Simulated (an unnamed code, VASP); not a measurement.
**Ge in VASP and in the unnamed code**

```
CELL_PARAMETERS angstrom
3.97496 0.00000 0.00000
-1.98748 3.44242 0.00000
0.00000 0.00000 25.54802
ATOMIC_POSITIONS crystal
Ge 0.00000 0.00000 0.29271
Ge 0.66667 0.33333 0.32267
Ge 0.66667 0.33333 0.42017
Ge 0.33333 0.66667 0.45181
Ge 0.33333 0.66667 0.54819
Ge 0.00000 0.00000 0.57983
Ge 0.00000 0.00000 0.67733
Ge 0.66667 0.33333 0.70729
```

Alike in both runs: functional LDA; k mesh 9 × 9 × 1; occupations gaussian, width 0.1 eV; no spin polarisation.

The unnamed code relaxed the structure, and its values are those at the end. VASP's run is a single point on that final structure, the one shown.

|  | VASP | unnamed code |
| --- | --- | --- |
| version | VASP 6.6.1 | unnamed code |
| potentials or method | VASP PAW LDA potentials, release 64 (Ge_d) | scalar-relativistic, plane waves, PAW |
| plane-wave cutoff (eV) | 520 | 420 |
| valence electrons in the cell | 112 | 112 |

VASP gave:

| Property | Result |
| --- | --- |
| gap on the k mesh at the Fermi level (eV) | none |
| rms of the force components (eV/Å) | 0.004 |

Estimate the unnamed code's values.

gap on the k mesh at the Fermi level (eV): none; rms of the force components (eV/Å): 0.001.

LDA's correlation is that of Perdew and Zunger in VASP and of Perdew and Wang (1992) in the unnamed code. A gap of «none» marks a metal or a gap that the smearing closes. The unnamed code's warnings: xc potential rough in thin density.

How long it took:

|  | VASP | unnamed code |
| --- | --- | --- |
| wall time | not given | 30 s |
| run on | 1 core | 4 threads |
| processor | Intel Xeon 6975P-C (Granite Rapids) | Arm Neoverse V2 |
| launch command | `mpirun -np 1 vasp_std > vasp.out` | `dft run input.yaml --threads 4 --pin off --max-ram 8192MiB --backend cpu --events-out ev --progress --plain --runs-dir out` |

Each time is that of a single run on a shared host, so it is rough. The unnamed code's time covers its whole relaxation, of 4 steps. The unnamed code was a development build.
